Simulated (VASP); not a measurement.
# AlSi3 (Fm-3m) in VASP: further runs, part 2 of 2

VASP 6.6.1. Earlier steps stand in the parts before.

## 3. Single point, PBE

This run uses another cell than the first one, of 17.05 Å³/atom.

INCAR reads:

```
PREC = Accurate ; ENCUT = 500
EDIFF = 1E-6 ; ISMEAR = 0
SIGMA = 0.1 ; LREAL = F
LASPH = T ; NELM = 120
ALGO = Normal ; ISIF = 2
LWAVE = F ; LCHARG = F
GGA = PE ; NBANDS = 16
GGA_COMPAT = F
```

KPOINTS reads:

```
Automatic mesh
0
Gamma
  6 6 6
```

POSCAR reads:

```
AlSi3
1.0
    0.0000000000      3.2429316537      3.2429316537
    3.2429316537      0.0000000000      3.2429316537
    3.2429316537      3.2429316537      0.0000000000
Al Si
1 3
Direct
    0.0000000000      0.0000000000      0.0000000000
    0.5000000000      0.5000000000      0.5000000000
    0.2500000000      0.2500000000      0.2500000000
    0.7500000000      0.7500000000      0.7500000000
```

Potentials or basis: VASP PAW PBE potentials, release 64 (Al, Si).

On the command line:

```console
$ cat potpaw_PBE.64/Al/POTCAR potpaw_PBE.64/Si/POTCAR > POTCAR
$ mpirun -np 1 vasp_std > vasp.out
```

OUTCAR:

```text
PREC = Accurate
   ENCUT = 500
   EDIFF = 1E-6
   ISMEAR = 0
   LREAL = F
   LASPH = T
   NELM = 120
   ISIF = 2
   GGA = PE

 ion  position               nearest neighbor table
   1  0.000  0.000  0.000-   4 2.81   3 2.81   4 2.81   3 2.81   4 2.81   4 2.81   3 2.81   3 2.81
                             2 3.24   2 3.24   2 3.24   2 3.24   2 3.24   2 3.24
   2  0.500  0.500  0.500-   3 2.81   3 2.81   4 2.81   4 2.81   3 2.81   3 2.81   4 2.81   4 2.81
                             1 3.24   1 3.24   1 3.24   1 3.24   1 3.24   1 3.24
   3  0.250  0.250  0.250-   1 2.81   1 2.81   2 2.81   2 2.81   1 2.81   1 2.81   2 2.81   2 2.81

   4  0.750  0.750  0.750-   2 2.81   1 2.81   2 2.81   1 2.81   2 2.81   2 2.81   1 2.81   1 2.81

  LATTYP: Found a face centered cubic cell.
 ALAT       =     6.4858633074

  Lattice vectors:

 A1 = (   0.0000000000,   3.2429316537,   3.2429316537)
 A2 = (   3.2429316537,   0.0000000000,   3.2429316537)
 A3 = (   3.2429316537,   3.2429316537,   0.0000000000)

Analysis of symmetry for initial positions (statically):
=====================================================================
 Subroutine PRICEL returns:
 Original cell was already a primitive cell.

 Routine SETGRP: Setting up the symmetry group for a
 face centered cubic supercell.

 Subroutine GETGRP returns: Found 48 space group operations
 (whereof 48 operations were pure point group operations)
 out of a pool of 48 trial point group operations.

The static configuration has the point symmetry O_h .

Analysis of symmetry for dynamics (positions and initial velocities):
=====================================================================
 Subroutine PRICEL returns:
 Original cell was already a primitive cell.

 Routine SETGRP: Setting up the symmetry group for a
 face centered cubic supercell.

 Subroutine GETGRP returns: Found 48 space group operations
 (whereof 48 operations were pure point group operations)
 out of a pool of 48 trial point group operations.
[... 118 lines left out ...]
  Fermi-wavevector in a.u.,A,eV,Ry     =   0.988153  1.867338 13.285355  0.976446
  Thomas-Fermi vector in A             =   2.119659
   LORBIT       =      0    0 simple, 1 ext, 2 COOP (PROOUT), +10 PAW based schemes
   GGA     = PE    functional components
   LHFCALC =     F    Hartree Fock is set to
   AEXX    =    0.0000 exact exchange contribution
   IVDW    =     0    specifies the selected vdW correction
   LEPSILON=     F    determine dielectric tensor
   LRPA    =     F    only Hartree local field effects (RPA)
 non-spin polarized calculation
 Gauss-broadening in eV      SIGMA  =   0.10
  energy-cutoff  :      500.00
  volume of cell :       68.21
 maximum number of plane-waves:      1759
 NGX is ok and might be reduce to    36
   NGX = 17   NGY = 17   NGZ = 17

 number of electron      15.0000000 magnetization

 Free energy of the ion-electron system (eV)
  ---------------------------------------------------
  ext. energy  EPLUGINS =         0.00000000
  ---------------------------------------------------
  free energy    TOTEN  =       -18.04576013 eV

  energy without entropy =      -18.02158188  energy(sigma->0) =      -18.03367101

 E-fermi :   7.9096     XC(G=0): -10.4240

 val. band max:        7.9069498534   @ k =  -0.3333   0.3333   0.1667
 cond. band min:       7.9544255434   @ k =   0.3333   0.1667   0.0000
 fundamental gap:      0.0474756900
 Fermi energy:         7.9095649167

 k-point     1 :       0.0000    0.0000    0.0000
  band No.  band energies     occupation
      1      -4.5850      2.00000
      2       3.8388      2.00000
      3       5.2427      2.00000
      4       5.6124      2.00000
      5       5.6124      2.00000
      6       5.6124      2.00000
[... 281 lines left out ...]
      3       0.0105      2.00000
      4       1.1223      2.00000
      5       4.6132      2.00000
      6       5.3169      2.00000
[... 8 lines left out ...]
     15      14.7151      0.00000
     16      14.9232      0.00000

------------------------ aborting loop because EDIFF is reached ----------------------------------------

  FORCE on cell =-STRESS in cart. coord.  units (eV):
  Direction    XX          YY          ZZ          XY          YZ          ZX
  --------------------------------------------------------------------------------------
  -------------------------------------------------------------------------------------
  Total       -3.3140753     -3.3140753     -3.3140753     -0.0000000      0.0000000      0.0000000
  in kB      -77.8447925    -77.8447925    -77.8447925     -0.0000000      0.0000000      0.0000000
  external PRESSURE =     -77.8447925 kB  Pullay stress =       0.0000000 kB

 VOLUME and BASIS-vectors are now :
 -----------------------------------------------------------------------------
  energy-cutoff  :      500.00
  volume of cell :       68.21
      direct lattice vectors                 reciprocal lattice vectors
     0.000000000  3.242931654  3.242931654    -0.154181479  0.154181479  0.154181479
     3.242931654  0.000000000  3.242931654     0.154181479 -0.154181479  0.154181479
     3.242931654  3.242931654  0.000000000     0.154181479  0.154181479 -0.154181479

 POSITION                                       TOTAL-FORCE (eV/Angst)
 -----------------------------------------------------------------------------------
      0.00000      0.00000      0.00000         0.000000      0.000000     -0.000000
      3.24293      3.24293      3.24293         0.000000      0.000000     -0.000000
      1.62147      1.62147      1.62147         0.000000      0.000000      0.000000
      4.86440      4.86440      4.86440        -0.000000     -0.000000     -0.000000
 -----------------------------------------------------------------------------------
    total drift:                                0.000000     -0.000000      0.000000

  FREE ENERGIE OF THE ION-ELECTRON SYSTEM (eV)
  ---------------------------------------------------
  free  energy   TOTEN  =       -18.0457601295 eV

  energy  without entropy=      -18.0215818843  energy(sigma->0) =      -18.03367101
```

OSZICAR:

```text
N       E                     dE             d eps       ncg     rms          rms(c)
DAV:   1     0.171716701762E+02    0.17172E+02   -0.49728E+03   512   0.693E+02
DAV:   2    -0.169764062876E+02   -0.34148E+02   -0.31753E+02   712   0.109E+02
DAV:   3    -0.181178581128E+02   -0.11415E+01   -0.11323E+01   672   0.172E+01
DAV:   4    -0.181245073762E+02   -0.66493E-02   -0.66484E-02   656   0.185E+00
DAV:   5    -0.181245685262E+02   -0.61150E-04   -0.61151E-04   680   0.158E-01    0.363E+00
DAV:   6    -0.180729270830E+02    0.51641E-01   -0.20389E-02   592   0.666E-01    0.201E+00
DAV:   7    -0.180462027076E+02    0.26724E-01   -0.30299E-02   608   0.806E-01    0.207E-01
DAV:   8    -0.180457841584E+02    0.41855E-03   -0.84766E-04   688   0.162E-01    0.112E-01
DAV:   9    -0.180457607086E+02    0.23450E-04   -0.64855E-05   648   0.429E-02    0.354E-02
DAV:  10    -0.180457601295E+02    0.57911E-06   -0.64694E-06   672   0.119E-02
   1 F= -.18045760E+02 E0= -.18033671E+02  d E =-.241782E-01
```

stdout:

```text
POSCAR found type information on POSCAR AlSi
 POSCAR found :  2 types and       4 ions
 scaLAPACK will be used
 LDA part: xc-table for (Slater+PW92), standard interpolation
 POSCAR, INCAR and KPOINTS ok, starting setup
 FFT: planning ... GRIDC
 FFT: planning ... GRID_SOFT
 FFT: planning ... GRID
 WAVECAR not read
 entering main loop
```

Wall time 12 s (1 thread of Intel Xeon 8481C, shared host); peak memory 0.2 GiB.

Results:

- Free energy: -18.0458 eV
- Pressure: -7.8 GPa
- Band gap on the k mesh: zero (an odd number of electrons rules out a gap without spin polarisation)

Caveat: the cell stands under tension; an odd number of electrons without spin polarisation forces a metal; a magnetic or distorted state may lie lower.

The gap in the log of VASP goes by the Fermi energy; the results here count the filled bands.